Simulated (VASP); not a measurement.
Here is a VASP 6.6.1 calculation.

Contents of INCAR:

```
SYSTEM = AlAs
PREC     = Accurate       ! precision mode
ENCUT    = 500            ! plane-wave cutoff, eV
EDIFF    = 1E-8           ! SCF threshold, eV
ISMEAR   = 0              ! smearing method
SIGMA    = 0.01           ! smearing width, eV
LREAL    = .False.        ! projectors in reciprocal space
LASPH    = .True.         ! aspherical terms in the spheres
NELM     = 120            ! most SCF steps
ALGO     = Normal         ! electronic algorithm
ISIF     = 3              ! what is computed and relaxed
LWAVE    = .False.        ! write WAVECAR
LCHARG   = .True.         ! write CHGCAR
IBRION   = 6              ! ionic algorithm
NFREE    = 2            
POTIM    = 0.015          ! step
NSW      = 1              ! ionic steps
GGA_COMPAT= .False.
```

The input KPOINTS:

```
Automatic mesh
0
Gamma
  6 6 6
  0 0 0
```

Contents of POSCAR:

```
AlAs
1.0
    0.0000000000      2.8304000000      2.8304000000
    2.8304000000      0.0000000000      2.8304000000
    2.8304000000      2.8304000000      0.0000000000
As Al
1 1
Direct
    0.7500000000      0.7500000000      0.7500000000
    0.0000000000      0.0000000000      0.0000000000
```

Potentials or basis: VASP PAW LDA potentials, release 64 (As, Al).

Run with:

```sh
$ cat potpaw_LDA.64/As/POTCAR potpaw_LDA.64/Al/POTCAR > POTCAR
$ mpirun -np 1 vasp_std > vasp.out
```

Question: Estimate the elastic constants C11, C12, C44.

Answer: 109, 53, 53 GPa.

Question: What does it give for the Voigt bulk modulus?

Answer: 72 GPa.

Note on the elastic constants: the cell is under a tension of 0.89 GPa (a pressure of −0.89 GPa), the mean of the first three numbers on the first "in kB" line of OUTCAR. With IBRION = 6, VASP's tables follow a convention in which the nine constants of the upper-left block (C11, C12, …, C33) lack the cell's pressure, while stability, moduli and sound speeds follow from the slopes of stress against strain, which include it. So 0.89 GPa was taken from those nine, and the others, such as C44, are unchanged. That makes C11 109 GPa in place of 110, and the Voigt bulk modulus 72 GPa in place of 73.

Question: What does it give for the highest phonon frequency at Γ, LO-TO splitting left out?

Answer: 354 cm⁻¹.

Phonon frequencies in cm⁻¹ (negative: imaginary):
```
              q point        frequencies
(0.000, 0.000, 0.000)  0 0 0 354 354 354
```

Timing: the LDA elastic-constant run behind this (2 atoms in its input) needed 3 min of wall time on one MPI rank of Intel Xeon Platinum 8259CL (Skylake/Cascade Lake). The host was shared, so the time is rough.
